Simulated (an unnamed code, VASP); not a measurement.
CuO: VASP beside the unnamed code

Contents of INCAR:

```
SYSTEM = CuO
ALGO = Normal
EDIFF = 1E-6
ENCUT = 520
GGA = PE
ISIF = 2
ISMEAR = -1
LASPH = .TRUE.
LCHARG = .FALSE.
LREAL = .FALSE.
LWAVE = .FALSE.
NBANDS = 25
NELM = 80
PREC = Accurate
SIGMA = 0.05
```

File KPOINTS:

```
k-points
0
G
  10 10 5
  0 0 0
```

Contents of POSCAR:

```
CuO
1.0
    2.3755041962     -1.7359473225      0.0000000000
    2.3755041962      1.7359473225      0.0000000000
   -0.8718787375      0.0000000000      5.1260155593
Cu O
2 2
Direct
    0.4968000000      0.0032000000      0.5000000000
    0.0032000000      0.4968000000      0.0000000000
    0.4056000000      0.5714000000      0.7537000000
    0.5714000000      0.4056000000      0.2537000000
```

input.yaml

```yaml
crystal:
  lattice:
    - [2.3755041962, -1.7359473225, 0.0]
    - [2.3755041962, 1.7359473225, 0.0]
    - [-0.8718787375, 0.0, 5.1260155593]
  atoms:
    - { symbol: Cu, position: [0.4968, 0.0032, 0.5] }
    - { symbol: Cu, position: [0.0032, 0.4968, 0.0] }
    - { symbol: O, position: [0.4056, 0.5714, 0.7537] }
    - { symbol: O, position: [0.5714, 0.4056, 0.2537] }
hamiltonian:
  xc: pbe
  pseudopotentials: { kind: paw, paw: { folder: soft_1 } }
kpoints:
  mp_grid: { grid: [10, 10, 5] }
scf:
  occupations: { method: fermi_dirac, width: 0.05 }
output:
  forces: true
  stress: true
  eigenvalues: true
```

Alike in both runs: task single point; functional PBE; k mesh 10 × 10 × 5; occupations fermi-dirac, width 0.05 eV; no spin polarisation.

|  | VASP | unnamed code |
| --- | --- | --- |
| version | VASP 6.6.1 | unnamed code |
| potentials or method | VASP PAW PBE potentials, release 64 (Cu, O) | unnamed-code PAW soft_1 |
| plane-wave cutoff (eV) | 520 | 420 |
| valence electrons in the cell | 34 | 50 |

```csv
,VASP,unnamed code,unnamed code less VASP
gap on the k mesh at the Fermi level (eV),none,none,-
pressure (GPa),-0.4,-0.9,-0.54
"traceless stress, the component that is largest in VASP (GPa)",2.08,2.39,+0.312
rms of the force components (eV/Å),0.400,0.395,-0.0052
```

Atom by atom the forces differ by 0.018 eV/Å (rms over components). A gap of «none» marks a metal or a gap that the smearing closes. VASP's potentials hold 34 valence electrons a cell and the unnamed code's 50, so a difference there can come from the potentials and not from the codes.

Cost of the runs:

- unnamed code: 11 s of wall time on 1 thread of an Intel Xeon at 2.3 GHz, started by `dft run input.yaml --threads 1 --pin off --max-ram 3584MiB --backend cpu --events-out ev --progress --plain --runs-dir out`.

Each time is that of a single run on a shared host, so it is rough. A run may also have computed things that aren't shown. The unnamed code was a development build. These times show the scale of the cost.
